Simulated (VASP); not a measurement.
The system is S.

```xyz
2
Lattice="3.2780 0.0000 0.0000 -1.6390 2.8388 0.0000 0.0000 0.0000 3.5905" Properties=species:S:1:pos:R:3 pbc="T T T"
S     0.0000    1.8926    0.8976
S     1.6390    0.9463    2.6928
```

This isn't the form of S at room conditions, which is orthorhombic, of S8 rings.

| Quantity | Value |
| --- | --- |
| Program | VASP 6.6.1 |
| Task | relaxation of cell and atoms |
| Functional | PBE |
| Potentials or basis | VASP PAW PBE potentials, release 64 (S) |
| Cutoff | 500 eV |
| k mesh | 6 × 6 × 6 |
| Occupations | gaussian, width 0.1 eV |
| Spin | no spin polarisation |

At the start: pressure 0.4 GPa; volume 16.71 Å³/atom.

Question: How do energy, volume and symmetry change on relaxing?

Answer: Over 5 steps the energy falls by 5.0 meV/atom and the volume is 17.07 Å³/atom (+2.2 %); space group P6_3/mmc (No. 194, to 0.1 Å) before and after.

The path:
```csv
step,energy change (eV),largest force (eV/Å),pressure (GPa),volume (Å³)
1,0.0000,0.0000,0.41,33.41
2,-0.0064,0.0000,0.54,33.62
3,-0.0094,0.0000,0.67,33.86
4,-0.0096,0.0000,-0.47,34.35
5,-0.0099,0.0000,0.02,34.13
```

Final structure:
```xyz
2
Lattice="3.3443 0.0000 0.0000 -1.6722 2.8962 0.0000 0.0000 0.0000 3.5242" Properties=species:S:1:pos:R:3 pbc="T T T"
S     0.0000    1.9308    0.8810
S     1.6721    0.9654    2.6431
```

Caveat: the k points lie up to 0.36 Å⁻¹ apart in the final cell, too coarse for converged energies and pressures of a metal.

The PBE cell relaxation behind this (2 atoms in its input) took 29 s on one MPI rank of Intel Xeon 8259CL. Command: `mpirun -np 1 vasp_std > vasp.out`. The host was shared with other jobs, which can slow a run.
